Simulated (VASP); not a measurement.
Input of a VASP 6.6.1 run:

INCAR

```
SYSTEM = O
PREC     = Accurate       ! precision mode
ENCUT    = 520            ! plane-wave cutoff, eV
EDIFF    = 1E-8           ! SCF threshold, eV
ISMEAR   = -1             ! smearing method
SIGMA    = 0.03           ! smearing width, eV
LREAL    = .False.        ! projectors in reciprocal space
LASPH    = .True.         ! aspherical terms in the spheres
NELM     = 120            ! most SCF steps
ALGO     = Normal         ! electronic algorithm
ISIF     = 2              ! what is computed and relaxed
LWAVE    = .False.        ! write WAVECAR
LCHARG   = .False.        ! write CHGCAR
GGA      = PS             ! functional
LEFG     = .True.       
NBANDS   = 20             ! bands
GGA_COMPAT= .False.
```

KPOINTS

```
regular mesh
0
Gamma
  13 13 5
  0 0 0
```

File POSCAR:

```
O
1.0
    2.5609995414      0.0000000000      0.0000000000
   -1.2804997707      2.2178906619      0.0000000000
    0.0000000000      0.0000000000      6.6407500000
O
4
Direct
    0.3333333333      0.6666666667      0.1610000000
    0.6666666667      0.3333333333      0.6610000000
    0.3333333333      0.6666666667      0.3390000000
    0.6666666667      0.3333333333      0.8390000000
```

Potentials or basis: VASP PAW PBE potentials, release 64 (O).

Run with:

```bash
$ cat potpaw_PBE.64/O/POTCAR > POTCAR
$ mpirun -np 1 vasp_std > vasp.out
```

Question: What does it give for the largest force?

Answer: 3.401 eV/Å.

Question: Estimate the pressure.

Answer: 12.3 GPa.

Question: What does it give for the band gap on the k mesh?

Answer: Zero (bands 12 and 13 overlap by 1.98 eV).

Stress tensor (GPa, compression positive):
```
-5.66  0.00  0.00
 0.00 -5.66  0.00
 0.00  0.00 48.25
```

Caveat: the cell differs from its parent crystal (zz strain of +1 %); the standard files for N, O and F lose accuracy on very short bonds; spin is off for a triplet molecule; the stress differs along the axes, from -6 to 48 GPa; this functional lacks dispersion, which holds the molecules together, so the pressure and a relaxed volume are unreliable; without QUAD_EFG the Cq values of the log hold for a quadrupole moment of 1 mb, not for the nuclei; the PAW data sets were made with another functional, which shifts forces and pressure a little.

Run time: the VASP run behind this (4 atoms in its input) needed 45 s (wall time) on one MPI rank of Intel Xeon (Emerald Rapids). The host was shared with other jobs, which can slow a run.
